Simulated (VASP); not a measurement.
Here is a VASP 6.6.1 calculation.

Contents of INCAR:

```
  PREC = Accurate
  ENCUT = 550
  EDIFF = 1E-6
  ISMEAR = 0
  SIGMA = 0.1
  LREAL = F
  LASPH = T
  NELM = 120
  ALGO = Normal
  ISIF = 2
  LWAVE = F
  LCHARG = F
  GGA = PE
  NBANDS = 27
  GGA_COMPAT = F
```

KPOINTS

```
regular mesh
0
Gamma
  16 16 16
```

POSCAR

```
Hg
1.0
   -2.9141818004      2.9141818004      1.5510465683
    2.9141818004     -2.9141818004      1.5510465683
    2.9141818004      2.9141818004     -1.5510465683
Hg
2
Direct
    0.7500000000      0.2500000000      0.5000000000
    0.0000000000      0.0000000000      0.0000000000
```

Potentials or basis: VASP PAW PBE potentials, release 64 (Hg_sv_GW).

Launch:

```bash
$ cat potpaw_PBE.64/Hg_sv_GW/POTCAR > POTCAR
$ mpirun -np 1 vasp_std > vasp.out
```

(1) Predict the band gap on the k mesh.

(2) Predict the pressure.

Answers

(1) zero (bands 20 and 21 overlap by 4.16 eV).

(2) 2.0 GPa.

Caveat: spin-orbit coupling is left out, which moves the levels of the heavy elements.

The PBE single point behind this (2 atoms in its input) needed 14 min of wall time on one MPI rank of Intel Xeon Platinum 8375C (Ice Lake). The host was shared with other jobs.
